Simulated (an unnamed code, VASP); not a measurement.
**One calculation of V, two programs**

```
V
1.0
     2.60429    0.00000    0.00000
    -1.30215    2.25538    0.00000
     0.00000    0.00000    4.72334
V
2
Direct
  0.33333 0.66667 0.25000
  0.66667 0.33333 0.75000
```

Alike in both runs: task single point; functional PBEsol; k mesh 10 × 10 × 5; occupations fermi-dirac, width 0.05 eV; collinear spin; fixed moment 2 μB.

```csv
,VASP,unnamed code
version,VASP 6.6.1,unnamed code
potentials or method,"VASP PAW PBE potentials, release 64 (V_sv)",unnamed-code PAW
plane-wave cutoff (eV),520,420
valence electrons in the cell,26,26
```

|  | VASP | unnamed code | unnamed code less VASP |
| --- | --- | --- | --- |
| pressure (GPa) | -2.7 | -2.9 | -0.15 |
| traceless stress, the component that is largest in VASP (GPa) | -3.98 | -4.04 | -0.057 |
| net moment per atom (μB) | 1.00 | 1.00 | 0.000 |
| size of the moment on the site where the two differ most (μB) | 0.85 | 0.81 | -0.044 |

VASP's potentials were made for PBE, not for PBEsol. Site moments also hang on the region over which each program counts them.

How long it took:

|  | VASP | unnamed code |
| --- | --- | --- |
| wall time | not given | 1.9 s |
| run on | 1 core | 2 threads |
| processor | Intel Xeon Platinum 8488C (Sapphire Rapids) | Arm Neoverse V1 |
| launch command | `mpirun -np 1 vasp_std > vasp.out` | `dft run input.yaml --threads 2 --pin off --max-ram 5632MiB --backend cpu --events-out ev --progress --plain --runs-dir out` |

Each time is that of a single run on a shared host, so it is rough. A run may also have computed things that aren't shown. The unnamed code was a development build.
